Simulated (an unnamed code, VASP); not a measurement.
**Two plane-wave programs on SnO2**

```xyz
6
Lattice="4.7592 0.0000 0.0000 0.0000 4.7592 0.0000 0.1441 0.0000 3.2013" Properties=species:S:1:pos:R:3 pbc="T T T"
Sn    2.4516    2.3796    1.6006
Sn    0.0000    0.0000    0.0000
O     0.9998    3.8396    1.5827
O     3.9034    0.9196    1.6186
O     1.4518    1.4600    0.0180
O     3.3074    3.2992   -0.0180
```

Change from the starting cell: shear of c along a, cell held, atoms relaxed: +4.5 %.

Alike in both runs: functional r2SCAN; k mesh 6 × 6 × 8; occupations gaussian, width 0.02 eV; no spin polarisation.

The unnamed code relaxed the structure, and its values are those at the end. VASP's run is a single point on that final structure, the one shown.

```csv
,VASP,unnamed code
version,VASP 6.6.1,unnamed code
potentials or method,"VASP PAW PBE potentials, release 64 (Sn_d, O)","scalar-relativistic, plane waves, PAW"
plane-wave cutoff (eV),520,500
valence electrons in the cell,52,52
```

VASP gave:

| Item | Value |
| --- | --- |
| gap on the k mesh at the Fermi level (eV) | 1.77 |
| least direct gap on the mesh (eV) | 1.77 |
| pressure (GPa) | 1.1 |
| rms of the force components (eV/Å) | 0.015 |

Problem. Which values does the unnamed code return?

Solution. gap on the k mesh at the Fermi level (eV): 1.74; least direct gap on the mesh (eV): 1.74; pressure (GPa): 0.0; rms of the force components (eV/Å): 0.001.

VASP's potentials were made for PBE, not for r2SCAN. The functional is the same, so the differences come from potentials, cutoffs and numerics. The unnamed code's warnings: stress scf threshold loose.

How long it took:

- unnamed code: 194 s of wall time on 1 thread of an AMD EPYC (Zen 3), started by `dft run input.yaml --threads 1 --pin off --max-ram 2560MiB --backend cpu --events-out ev --progress --plain --runs-dir out`.

Each run was timed once on a shared host, so it is rough. The unnamed code's time covers its whole relaxation, of 3 steps. The unnamed code was a development build. These times show the scale of the cost.
